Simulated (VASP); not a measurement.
# Na (I4/mmm) in VASP: further runs

The runs below take Na through single point, with PBE.

All numbers are computed with VASP 6.6.1; they aren't measurements. Logs are shortened: lines on timing, memory, paths and dates and some standing lists are left out, and cuts for length are marked.

### 1 The cell of the first run

The structure is tetragonal, space group I4/mmm (No. 139). The conventional cell has a = 4.108 Å, b = 4.108 Å, c = 4.362 Å, α = 90.00°, β = 90.00°, γ = 90.00°. Na (site symmetry 4/mmm) has 14 Na at 3.63 to 4.36 Å within 4.8 Å.

### 2 Single point, PBE (strain -0.030 along x and y, +0.030 along z)

INCAR reads:

```
ALGO = Normal
EDIFF = 1E-7
ENCUT = 520
GGA = PE
ISIF = 2
ISMEAR = 0
LASPH = T
LCHARG = F
LREAL = F
LWAVE = F
NBANDS = 10
NELM = 100
PREC = Accurate
SIGMA = 0.15
```

KPOINTS reads:

```
k-points
0
Gamma
  16 16 16
```

POSCAR reads:

```
Na
1.0
   -2.0539750000      2.0539750000      2.1810250000
    2.0539750000     -2.0539750000      2.1810250000
    2.0539750000      2.0539750000     -2.1810250000
Na
1
Direct
    0.0000000000      0.0000000000      0.0000000000
```

Potentials or basis: VASP PAW PBE potentials, release 64 (Na_pv).

Launch:

```sh
cat potpaw_PBE.64/Na_pv/POTCAR > POTCAR
mpirun -np 1 vasp_std > vasp.out
```

OUTCAR:

```text
EDIFF = 1E-7
   ENCUT = 520
   GGA = PE
   ISIF = 2
   ISMEAR = 0
   LASPH = T
   LREAL = F
   NELM = 100
   PREC = Accurate

 ion  position               nearest neighbor table
   1  0.000  0.000  0.000-

  LATTYP: Found a body centered tetragonal cell.
 ALAT       =     4.1079500000
 C/A-ratio  =     1.0618556701

  Lattice vectors:

 A1 = (  -2.0539750000,   2.0539750000,   2.1810250000)
 A2 = (   2.0539750000,  -2.0539750000,   2.1810250000)
 A3 = (   2.0539750000,   2.0539750000,  -2.1810250000)

Analysis of symmetry for initial positions (statically):
=====================================================================
 Subroutine PRICEL returns:
 Original cell was already a primitive cell.

 Routine SETGRP: Setting up the symmetry group for a
 body centered tetragonal supercell.

 Subroutine GETGRP returns: Found 16 space group operations
 (whereof 16 operations were pure point group operations)
 out of a pool of 16 trial point group operations.

The static configuration has the point symmetry D_4h.

Analysis of symmetry for dynamics (positions and initial velocities):
=====================================================================
 Subroutine PRICEL returns:
 Original cell was already a primitive cell.

 Routine SETGRP: Setting up the symmetry group for a
 body centered tetragonal supercell.

 Subroutine GETGRP returns: Found 16 space group operations
 (whereof 16 operations were pure point group operations)
 out of a pool of 16 trial point group operations.

The dynamic configuration has the point symmetry D_4h.

 Subroutine INISYM returns: Found 16 space group operations
 (whereof 16 operations are pure point group operations),
 and found     1 'primitive' translations

----------------------------------------------------------------------------------------

                                     Primitive cell

  volume of cell :      36.8053

  direct lattice vectors                    reciprocal lattice vectors
    -2.053975000  2.053975000  2.181025000     0.000000000  0.243430421  0.229250009
     2.053975000 -2.053975000  2.181025000     0.243430421  0.000000000  0.229250009
     2.053975000  2.053975000 -2.181025000     0.243430421  0.243430421  0.000000000

  length of vectors
     3.632422973  3.632422973  3.632422973     0.334385910  0.334385910  0.344262604

  position of ions in fractional coordinates (direct lattice)
     0.000000000  0.000000000  0.000000000

  ion indices of the primitive-cell ions
   primitive index   ion index
                 1           1

----------------------------------------------------------------------------------------

 KPOINTS: k-points

Automatic generation of k-mesh.
 Grid dimensions read from file:
 generate k-points for:   16   16   16

 Generating k-lattice:

  Cartesian coordinates                     Fractional coordinates (reciprocal lattice)
     0.000000000  0.015214401  0.014328126     0.062500000  0.000000000  0.000000000
     0.015214401  0.000000000  0.014328126     0.000000000  0.062500000  0.000000000
     0.015214401  0.015214401  0.000000000     0.000000000  0.000000000  0.062500000

  Length of vectors
     0.020899119  0.020899119  0.021516413

  Shift w.r.t. Gamma in fractional coordinates (k-lattice)
     0.000000000  0.000000000  0.000000000

 Subroutine IBZKPT returns following result:
 ===========================================

 Found    349 irreducible k-points:

 Following reciprocal coordinates:
            Coordinates               Weight
  0.000000  0.000000  0.000000      1.000000
  0.062500  0.000000  0.000000      8.000000
  0.125000  0.000000  0.000000      8.000000
  0.187500  0.000000  0.000000      8.000000
  0.250000  0.000000  0.000000      8.000000
  0.312500  0.000000  0.000000      8.000000
[... 16 lines left out ...]
 -0.125000  0.062500  0.000000     16.000000
 -0.062500  0.062500  0.000000      4.000000
 [... further k-points ...]
   k-points           NKPTS =    349   k-points in BZ     NKDIM =    349   number of bands    NBANDS=     10
   number of dos      NEDOS =    301   number of ions     NIONS =      1
   total plane-waves  NPLWV =  21952
   dimension x,y,z NGX =    28 NGY =   28 NGZ =   28
   dimension x,y,z NGXF=    56 NGYF=   56 NGZF=   56
   ions per type =               1
   NGX,Y,Z   is equivalent  to a cutoff of  12.81, 12.81, 12.81 a.u.
   NGXF,Y,Z  is equivalent  to a cutoff of  25.63, 25.63, 25.63 a.u.
 SYSTEM =  unknown system
   PREC   = accura    normal or accurate (medium, high low for compatibility)
   ISTART =      0    job   : 0-new  1-cont  2-samecut
   ICHARG =      2    charge: 1-file 2-atom 10-const
   ISPIN  =      1    spin polarized calculation?
   LNONCOLLINEAR =      F non collinear calculations
   LSORBIT =      F    spin-orbit coupling
   LASPH  =      T    aspherical Exc in radial PAW
   ENCUT  =  520.0 eV  38.22 Ry    6.18 a.u.   6.75  6.75  6.75*2*pi/ulx,y,z
   NELM   =    100;   NELMIN=  2; NELMDL= -5     # of ELM steps
   EDIFF  = 0.1E-06   stopping-criterion for ELM
   LREAL  =      F    real-space projection
   EDIFFG = 0.1E-05   stopping-criterion for IOM
   NSW    =      0    number of steps for IOM
   IBRION =     -1    ionic relax: 0-MD 1-quasi-New 2-CG
   NFREE  =      0    steps in history (QN), initial steepest desc. (CG)
   ISIF   =      2    stress and relaxation
   ISYM   =      2    0-nonsym 1-usesym 2-fastsym
   POTIM  = 0.5000    time-step for ionic-motion
   TEBEG  =    0.0;   TEEND  =   0.0 temperature during run
   PSTRESS=    0.0 pullay stress
   NELECT =       7.0000    total number of electrons
   NUPDOWN=      -1.0000    fix difference up-down
   EMIN   =  10.00;   EMAX   =-10.00  energy-range for DOS
   EFERMI =   0.00;   METHOD = LEGACY
   ISMEAR =     0;   SIGMA  =   0.15  broadening in eV -4-tet -1-fermi 0-gaus
   EFERMI_NEDOS =   21; number of points for ismear=-14 and -15
   IALGO  =     38    algorithm
   IMIX   =      4    mixing-type and parameters
     AMIX     =   0.40;   BMIX     =  1.00
     AMIX_MAG =   1.60;   BMIX_MAG =  1.00
  volume/ion in A,a.u.               =      36.81       248.37
  Fermi-wavevector in a.u.,A,eV,Ry     =   0.941464  1.779110 12.059593  0.886355
  Thomas-Fermi vector in A             =   2.068978
   LORBIT       =      0    0 simple, 1 ext, 2 COOP (PROOUT), +10 PAW based schemes
   GGA     = PE    functional components
   LHFCALC =     F    Hartree Fock is set to
   AEXX    =    0.0000 exact exchange contribution
   IVDW    =     0    specifies the selected vdW correction
   LEPSILON=     F    determine dielectric tensor
   LRPA    =     F    only Hartree local field effects (RPA)
 non-spin polarized calculation
 Gauss-broadening in eV      SIGMA  =   0.15
  energy-cutoff  :      520.00
  volume of cell :       36.81
 maximum number of plane-waves:      1002
   NGX = 13   NGY = 13   NGZ = 13

 number of electron       7.0000003 magnetization

 Free energy of the ion-electron system (eV)
  ---------------------------------------------------
  ext. energy  EPLUGINS =         0.00000000
  ---------------------------------------------------
  free energy    TOTEN  =        -1.31386742 eV

  energy without entropy =       -1.30872230  energy(sigma->0) =       -1.31129486

 E-fermi :   0.3483     XC(G=0):  -6.5209

 val. band max:        0.3421567389   @ k =   0.5000   0.2500   0.0000
 cond. band min:       0.3744187663   @ k =   0.5000   0.1875  -0.0000
 fundamental gap:      0.0322620274
 Fermi energy:         0.3482983850

 k-point     1 :       0.0000    0.0000    0.0000
  band No.  band energies     occupation
      1     -24.5464      2.00000
      2     -24.5464      2.00000
      3     -24.5462      2.00000
      4      -2.9436      2.00000
      5      11.8598      0.00000
      6      11.8598      0.00000
      7      12.7147      0.00000
      8      12.7519      0.00000
      9      13.3364      0.00000
     10      13.5913      0.00000

 k-point     2 :       0.0625    0.0000    0.0000
  band No.  band energies     occupation
      1     -24.5477      2.00000
      2     -24.5468      2.00000
      3     -24.5463      2.00000
      4      -2.8756      2.00000
      5      10.9125      0.00000
      6      11.5302      0.00000
      7      12.2836      0.00000
      8      12.3625      0.00000
      9      12.8691      0.00000
     10      13.6965      0.00000

 k-point     3 :       0.1250    0.0000    0.0000
  band No.  band energies     occupation
      1     -24.5517      2.00000
      2     -24.5481      2.00000
      3     -24.5463      2.00000
      4      -2.6722      2.00000
      5       9.3095      0.00000
      6      10.9256      0.00000
      7      11.7357      0.00000
      8      11.8422      0.00000
      9      12.4283      0.00000
     10      13.8281      0.00000

 k-point     4 :       0.1875    0.0000    0.0000
  band No.  band energies     occupation
      1     -24.5577      2.00000
      2     -24.5500      2.00000
      3     -24.5462      2.00000
      4      -2.3349      2.00000
      5       7.7277      0.00000
      6      10.3299      0.00000
      7      11.1572      0.00000
      8      11.2867      0.00000
      9      12.1115      0.00000
     10      13.9123      0.00000
[... 222 lines left out ...]
 k-point    22 :      -0.1875    0.0625    0.0000
  band No.  band energies     occupation
      1     -24.5555      2.00000
      2     -24.5488      2.00000
      3     -24.5469      2.00000
      4      -2.4574      2.00000
      5       8.4889      0.00000
      6      10.0810      0.00000
      7      10.8254      0.00000
      8      12.0345      0.00000
      9      12.4070      0.00000
     10      13.6773      0.00000

 k-point    23 :      -0.1250    0.0625    0.0000
  band No.  band energies     occupation
      1     -24.5505      2.00000
      2     -24.5473      2.00000
      3     -24.5468      2.00000
      4      -2.7317      2.00000
      5      10.0699      0.00000
      6      10.8211      0.00000
      7      11.2915      0.00000
      8      12.0640      0.00000
      9      12.8620      0.00000
     10      13.7838      0.00000

 k-point    24 :      -0.0625    0.0625    0.0000
  band No.  band energies     occupation
      1     -24.5478      2.00000
      2     -24.5467      2.00000
      3     -24.5464      2.00000
      4      -2.8715      2.00000
      5      11.3325      0.00000
      6      11.5407      0.00000
      7      11.6904      0.00000
      8      12.1219      0.00000
      9      12.9568      0.00000
     10      14.0074      0.00000

 [... further k-points ...]
[... 5 lines left out ...]
  --------------------------------------------------------------------------------------
  -------------------------------------------------------------------------------------
  Total        0.0106124      0.0106124      0.0016149      0.0000000      0.0000000      0.0000000
  in kB        0.4619714      0.4619714      0.0702979      0.0000000      0.0000000      0.0000000
  external PRESSURE =       0.3314136 kB  Pullay stress =       0.0000000 kB

 VOLUME and BASIS-vectors are now :
 -----------------------------------------------------------------------------
  energy-cutoff  :      520.00
  volume of cell :       36.81
      direct lattice vectors                 reciprocal lattice vectors
    -2.053975000  2.053975000  2.181025000     0.000000000  0.243430421  0.229250009
     2.053975000 -2.053975000  2.181025000     0.243430421  0.000000000  0.229250009
     2.053975000  2.053975000 -2.181025000     0.243430421  0.243430421  0.000000000

 POSITION                                       TOTAL-FORCE (eV/Angst)
 -----------------------------------------------------------------------------------
      0.00000      0.00000      0.00000        -0.000000      0.000000      0.000000
 -----------------------------------------------------------------------------------
    total drift:                               -0.000000     -0.000000     -0.000000

  FREE ENERGIE OF THE ION-ELECTRON SYSTEM (eV)
  ---------------------------------------------------
  free  energy   TOTEN  =        -1.3138674208 eV

  energy  without entropy=       -1.3087222968  energy(sigma->0) =       -1.31129486
```

Run time: 29 s. Hardware: 1 thread of Intel Xeon 6975P-C (Granite Rapids), shared host; peak memory 0.23 GiB.

What came out:

| Item | Value |
| --- | --- |
| Free energy | -1.3139 eV |
| Pressure | 0.0 GPa |
| Band gap on the k mesh | zero (an odd number of electrons rules out a gap without spin polarisation) |

Levels at points of the mesh, in eV from the Fermi level:
```tsv
k point	band 2	band 3	band 4	band 5	band 6	band 7
(0.00, 0.00, 0.00)	-24.89	-24.89	-3.29	11.51	11.51	12.37
(0.50, 0.00, 0.00)	-24.91	-24.89	0.69	1.14	8.51	9.48
(0.50, 0.50, 0.00)	-24.91	-24.90	0.91	1.41	7.76	8.72
(0.50, 0.50, 0.50)	-24.92	-24.92	4.23	4.26	4.80	5.28
```

Caveat: the cell differs from its parent crystal (strain -0.030 along x and y, +0.030 along z).

### 3 Single point, PBE (strain +0.030 along x and y, -0.030 along z)

INCAR reads:

```
SYSTEM = Na
PREC = Accurate
ENCUT = 520
EDIFF = 1E-6
ISMEAR = 0
SIGMA = 0.15
LREAL = .False.
LASPH = .True.
NELM = 100
ALGO = Fast
ISIF = 2
LWAVE = .False.
LCHARG = .True.
GGA = PE
LELF = .True.
LVHAR = .True.
NBANDS = 10
```

KPOINTS reads:

```
Automatic mesh
0
Gamma
  16 16 16
  0 0 0
```

POSCAR reads:

```
Na
1.0
   -2.1810250000      2.1810250000      2.0539750000
    2.1810250000     -2.1810250000      2.0539750000
    2.1810250000      2.1810250000     -2.0539750000
Na
1
Direct
    0.0000000000      0.0000000000      0.0000000000
```

Potentials or basis: VASP PAW PBE potentials, release 64 (Na_pv).

Launch:

```sh
cat potpaw_PBE.64/Na_pv/POTCAR > POTCAR
mpirun -np 1 vasp_std > vasp.out
```

Wall time 36 s (1 thread of Intel Xeon 6975P-C (Granite Rapids), shared host); peak memory 0.23 GiB.

The run converged. Its results:

| Item | Value |
| --- | --- |
| Free energy | -1.3110 eV |
| Pressure | -0.5 GPa |
| Band gap on the k mesh | zero (an odd number of electrons rules out a gap without spin polarisation) |

Stress tensor (GPa, compression positive):
```
-0.53  0.00  0.00
 0.00 -0.53  0.00
 0.00  0.00 -0.40
```

Levels at points of the mesh, in eV from the Fermi level:
```
           k point  band 1  band 2  band 3  band 4  band 5  band 6  band 7  band 8
(0.00, 0.00, 0.00)  -24.94  -24.94  -24.94   -3.17   10.82   11.72   11.72   11.94
(0.50, 0.00, 0.00)  -24.97  -24.95  -24.94    0.82    1.26    7.76    8.57    8.72
(0.50, 0.50, 0.00)  -24.97  -24.95  -24.94    0.61    0.98    8.52    9.33    9.49
(0.50, 0.50, 0.50)  -24.96  -24.96  -24.96    4.20    4.40    4.40    4.61    5.41
```

Caveat: the cell differs from its parent crystal (strain +0.030 along x and y, -0.030 along z).

The gap in the log of VASP goes by the Fermi energy; the results here count the filled bands.